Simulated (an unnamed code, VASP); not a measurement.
ZrS2 in VASP and in the unnamed code

INCAR

```
PREC = Accurate
ENCUT = 400
EDIFF = 1E-6
ISMEAR = 0
SIGMA = 0.04
LREAL = F
LASPH = T
NELM = 120
ALGO = Normal
ISIF = 2
LWAVE = F
LCHARG = F
LDIPOL = T
IDIPOL = 3
DIPOL = 0.5 0.5 0.634
GGA = PS
NBANDS = 46
GGA_COMPAT = F
NELMDL = -8
```

KPOINTS

```
regular mesh
0
Gamma
  6 6 1
```

POSCAR

```
ZrS2
1.0
    6.3552853162      0.0000000000      0.0000000000
   -3.1776426581      5.5038385321      0.0000000000
    0.0000000000      0.0000000000     24.2400000000
S Zr
6 3
Direct
    0.6666670000      0.6666670000      0.5739700962
    0.3345763807      0.9982426298      0.5739701721
    1.0029782947      0.3344225290      0.5739678501
    0.3349072778      0.3320670624      0.6931654541
    1.0001980090      0.6662596798      0.6931878422
    0.6690977354      1.0010055615      0.6931616683
    0.3346940319      0.6664359626      0.6343400292
    0.0013976190     -0.0002670678      0.6333074385
    0.6681073927      0.3331671609      0.6330390579
```

Input for the unnamed code:

```yaml
crystal:
  lattice:
    - [6.3552862029, 0.0, 0.0]
    - [-3.1776431015, 5.5038393001, 0.0]
    - [0.0, 0.0, 24.24]
  atoms:
    - { symbol: S, position: [0.666667, 0.666667, 0.5739700868] }
    - { symbol: S, position: [0.3345763843, 0.9982426321, 0.5739701749] }
    - { symbol: S, position: [1.0029783039, 0.3344225276, 0.5739678513] }
    - { symbol: Zr, position: [0.3346940528, 0.6664359629, 0.6343400185] }
    - { symbol: Zr, position: [0.0013975999, -0.0002670902, 0.6333074269] }
    - { symbol: Zr, position: [0.6681074038, 0.3331671839, 0.6330390446] }
    - { symbol: S, position: [0.3349072639, 0.3320670399, 0.6931654314] }
    - { symbol: S, position: [1.0001980324, 0.6662596815, 0.6931878221] }
    - { symbol: S, position: [0.6690977383, 1.0010055827, 0.6931616472] }
basis:
  ecutwfc: 420
kpoints:
  mp_grid: { grid: [6, 6, 1] }
hamiltonian:
  xc: pbesol
  pseudopotentials: { kind: paw, paw: { folder: soft_1 } }
scf:
  occupations: { method: gaussian, width: 0.04 }
  n_extra_bands: 9
  max_iter: 160
output:
  forces: true
  eigenvalues: true
  write_density: true
  write_potential: true
  elf: true
  volumetric_format: npy
efield:
  axis: 3
  dipole_correction: true
```

Alike in both runs: task single point; functional PBEsol; k mesh 6 × 6 × 1; occupations gaussian, width 0.04 eV; no spin polarisation.

```csv
,VASP,unnamed code
version,VASP 6.6.1,unnamed code
potentials or method,"VASP PAW PBE potentials, release 64 (S, Zr_sv), cutoff 400 eV","scalar-relativistic, plane waves, PAW"
valence electrons in the cell,72,72
```

|  | VASP | unnamed code | unnamed code less VASP |
| --- | --- | --- | --- |
| gap on the k mesh at the Fermi level (eV) | 1.11 | 1.11 | +0.002 |
| least direct gap on the mesh (eV) | 1.59 | 1.58 | -0.004 |
| rms of the force components (eV/Å) | 0.065 | 0.074 | +0.0084 |

VASP's potentials were made for PBE, not for PBEsol, and the unnamed code warns of the same on its side.

How long it took:

- unnamed code: 16 s of wall time on 4 threads of an Intel Xeon Platinum 8488C (Sapphire Rapids), started by `dft run input.yaml --threads 4 --pin off --max-ram 11264MiB --backend cpu --events-out ev --progress --plain --runs-dir out`.

Each time is that of a single run on a host shared with other jobs, which can slow it. A run may also have computed things that aren't shown. The unnamed code was a development build.
